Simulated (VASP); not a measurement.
The system is BaBi.

```xyz
2
Lattice="2.9492 1.7027 2.7431 -2.9492 1.7027 2.7431 0.0000 -3.4055 2.7431" Properties=species:S:1:pos:R:3 pbc="T T T"
Ba    0.0000    0.0000    0.0000
Bi    0.0000    0.0000    4.1146
```

- Program: VASP 6.6.1
- Task: relaxation of cell and atoms
- Functional: PBE
- Potentials or basis: VASP PAW PBE potentials, release 64 (Ba_sv, Bi_d)
- Cutoff: 600 eV
- k mesh: 12 × 12 × 12
- Occupations: gaussian, width 0.1 eV
- Spin: no spin polarisation

At the start: pressure 0.1 GPa; volume 41.33 Å³/atom.

Question: Where does the relaxation end?

Answer: Over 8 steps the energy falls by 3.6 meV/atom and the volume is 41.01 Å³/atom (-0.8 %); space group R-3m (No. 166, to 0.1 Å) before and after.

Step by step:
```
step  energy change (eV)  largest force (eV/Å)  pressure (GPa)  volume (Å³)
   1              0.0000                0.0000            0.15        82.65
   2             -0.0013                0.0000           -0.03        83.10
   3             -0.0020                0.0000           -0.25        83.63
   4             -0.0030                0.0000           -0.21        83.40
   5             -0.0055                0.0000           -0.07        82.71
   6             -0.0065                0.0000            0.28        81.26
   7             -0.0067                0.0000            0.18        81.61
   8             -0.0073                0.0000            0.00        82.01
```

Final structure:
```cif
data_structure
_symmetry_space_group_name_H-M 'P 1'
_symmetry_Int_Tables_number 1
_cell_length_a 4.3464
_cell_length_b 4.3464
_cell_length_c 4.3464
_cell_angle_alpha 88.400
_cell_angle_beta 88.400
_cell_angle_gamma 88.400
_cell_volume 82.01
loop_
_atom_site_label
_atom_site_type_symbol
_atom_site_fract_x
_atom_site_fract_y
_atom_site_fract_z
_atom_site_occupancy
Ba1 Ba 0.00000 0.00000 0.00000 1
Bi1 Bi 0.50000 0.50000 0.50000 1
```

Run time: the PBE cell relaxation behind this (2 atoms in its input) took 41 min on one MPI rank of Intel Xeon 8259CL. Command: `mpirun -np 1 vasp_std > vasp.out`. The host was shared with other jobs, which can slow a run.
